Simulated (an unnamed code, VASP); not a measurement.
## TiB4 in VASP and in the unnamed code

```xyz
5
Lattice="3.0158 0.0000 0.0000 0.0000 3.1997 0.0000 0.0000 0.0000 5.1058" Properties=species:S:1:pos:R:3 pbc="T T T"
Ti    0.0000    1.5999    0.0000
B     1.5079    0.0000    4.2167
B     0.0000    0.0000    1.7244
B     0.0000    0.0000    3.3814
B     1.5079    0.0000    0.8891
```

Alike in both runs: functional PBE; k mesh 12 × 12 × 8; occupations gaussian, width 0.1 eV; no spin polarisation.

The unnamed code relaxed the structure, and its values are those at the end. VASP's run is a single point on that final structure, the one shown.

```csv
,VASP,unnamed code
version,VASP 6.6.1,unnamed code
potentials or method,"VASP PAW PBE potentials, release 64 (Ti_sv, B)","scalar-relativistic, plane waves, PAW"
plane-wave cutoff (eV),520,420
valence electrons in the cell,24,24
```

```tsv
	VASP	unnamed code	unnamed code less VASP
gap on the k mesh at the Fermi level (eV)	none	none	-
pressure (GPa)	0.1	0.0	-0.09
```

A gap of «none» marks a metal or a gap that the smearing closes. With one functional, cell and mesh, what is left measures potentials, basis and numerics.

How long it took:

|  | VASP | unnamed code |
| --- | --- | --- |
| wall time | not given | 118 s |
| run on | 1 core | 1 thread |
| processor | Intel Xeon Platinum 8488C (Sapphire Rapids) | Arm Neoverse N1 |
| launch command | `mpirun -np 1 vasp_std > vasp.out` | `dft run input.yaml --threads 1 --pin off --max-ram 2560MiB --backend cpu --events-out ev --progress --plain --runs-dir out` |

Each run was timed once on a host shared with other jobs, which can slow it. The unnamed code's time covers its whole relaxation, of 5 steps. The unnamed code was a development build. These times show the scale of the cost.
